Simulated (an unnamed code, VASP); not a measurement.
# Two plane-wave programs on Ir

```xyz
1
Lattice="0.0000 1.9061 1.9061 1.9061 0.0000 1.9061 1.9061 1.9061 0.0000" Properties=species:S:1:pos:R:3 pbc="T T T"
Ir    0.0000    0.0000    0.0000
```

Alike in both runs: task single point; functional LDA; k mesh 14 × 14 × 14; occupations methfessel-paxton of order 1, width 1 eV; no spin polarisation.

|  | VASP | unnamed code |
| --- | --- | --- |
| version | VASP 6.6.1 | unnamed code |
| potentials or method | VASP PAW LDA potentials, release 64 (Ir_sv_GW), cutoff 500 eV | plane waves (420 eV) with PAW, scalar-relativistic |
| valence electrons in the cell | 17 | 17 |

|  | VASP | unnamed code | unnamed code less VASP |
| --- | --- | --- | --- |
| pressure (GPa) | -1.9 | -0.1 | +1.74 |

LDA's correlation is that of Perdew and Zunger in VASP and of Perdew and Wang (1992) in the unnamed code.

Spin-orbit coupling is off throughout.

How long it took:

- unnamed code: 0.81 s of wall time on 2 threads of an Arm Neoverse V2, started by `dft run input.yaml --threads 2 --pin off --max-ram 5120MiB --backend cpu --events-out ev --progress --plain --runs-dir out`.

Each run was timed once on a host shared with other jobs, which can slow it. A run may also have computed things that aren't shown. The unnamed code was a development build. These times show the scale of the cost.
